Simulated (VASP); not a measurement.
WS2: relaxation of cell and atoms with PBEsol

WS2:

```
W S
1.0
     3.18710    0.00000    0.00000
    -1.59355    2.76011    0.00000
     0.00000    0.00000   12.76823
W S
2 4
Direct
  0.66667 0.33333 0.25000
  0.33333 0.66667 0.75000
  0.66667 0.33333 0.62612
  0.33333 0.66667 0.37388
  0.66667 0.33333 0.87388
  0.33333 0.66667 0.12612
```

```json
{
  "Program": "VASP 6.6.1",
  "Task": "relaxation of cell and atoms",
  "Functional": "PBEsol",
  "Potentials or basis": "VASP PAW PBE potentials, release 64 (W_sv, S)",
  "Cutoff": "600 eV",
  "k mesh": "12 × 12 × 2",
  "Occupations": "gaussian, width 0.02 eV",
  "Spin": "no spin polarisation",
  "Dipole correction": "no",
  "Further INCAR settings": "ALGO = Normal; EDIFF = 1e-06; IBRION = 2; EDIFFG = -0.01; NSW = 80; ISIF = 3"
}
```

```yaml
Relaxed_volume: 18.15 Å³/atom
Relaxed_cell: a = 3.147 Å, b = 3.147 Å, c = 12.696 Å, α = 90.00°, β = 90.00°, γ = 120.00°
Space_group_after_relaxing_to_0.1_Å: P6_3/mmc (No. 194)
Energy_gained_by_relaxing: 10.4 meV/atom
Ionic_steps: 9
Pressure_after_relaxing: 0.0 GPa
Band_gap_on_the_k_mesh: 1.11 eV (least direct gap 1.87 eV)
```

The path:
| step | energy change (eV) | largest force (eV/Å) | pressure (GPa) | volume (Å³) |
| --- | --- | --- | --- | --- |
| 1 | 0.0000 | 0.5381 | -5.16 | 112.32 |
| 2 | 0.2570 | 1.7214 | 13.61 | 102.80 |
| 3 | -0.0594 | 0.0735 | -0.27 | 109.32 |
| 4 | -0.0594 | 0.0875 | -0.16 | 109.25 |
| 5 | -0.0594 | 0.1010 | -0.05 | 109.19 |
| 6 | -0.0622 | 0.0027 | 0.12 | 108.80 |
| 7 | -0.0622 | 0.0130 | 0.10 | 108.84 |
| 8 | -0.0622 | 0.0240 | -0.20 | 109.01 |
| 9 | -0.0622 | 0.0006 | -0.02 | 108.90 |

Final structure:
```cif
data_structure
_symmetry_space_group_name_H-M 'P 1'
_symmetry_Int_Tables_number 1
_cell_length_a 3.1471
_cell_length_b 3.1471
_cell_length_c 12.6962
_cell_angle_alpha 90.000
_cell_angle_beta 90.000
_cell_angle_gamma 120.000
_cell_volume 108.90
loop_
_atom_site_label
_atom_site_type_symbol
_atom_site_fract_x
_atom_site_fract_y
_atom_site_fract_z
_atom_site_occupancy
W1 W 0.66667 0.33333 0.25000 1
W2 W 0.33333 0.66667 0.75000 1
S1 S 0.66667 0.33333 0.62648 1
S2 S 0.33333 0.66667 0.37352 1
S3 S 0.66667 0.33333 0.87352 1
S4 S 0.33333 0.66667 0.12648 1
```

Levels at points of the mesh, in eV from the valence-band top:
```csv
k point,band 22,band 23,band 24,band 25,band 26,band 27,band 28,band 29,band 30,band 31
"(0.00, 0.00, 0.00)",-2.07,-2.07,-1.64,-1.12,0.00,2.46,2.46,2.47,2.47,2.57
"(0.50, 0.00, 0.00)",-2.67,-1.78,-1.64,-1.57,-1.44,2.47,2.50,2.75,3.02,3.25
"(0.00, 0.00, 0.50)",-2.08,-2.08,-2.08,-0.33,-0.33,2.46,2.46,2.46,2.46,2.64
"(0.50, 0.00, 0.50)",-2.75,-1.71,-1.71,-1.50,-1.50,2.49,2.49,2.91,2.91,3.53
```

Run time: 7.9 min on 1 thread of AMD EPYC 9R45 96-Core Processor (Zen 5), on a shared host, peak memory 0.34 GiB.

Caveat: the PAW data sets were made with another functional, which shifts forces and pressure a little; spin-orbit coupling is left out, which moves the levels of the heavy elements; this functional lacks dispersion, which binds layers or chains, so the pressure and a relaxed spacing across them are unreliable. A k mesh can miss the band edges.
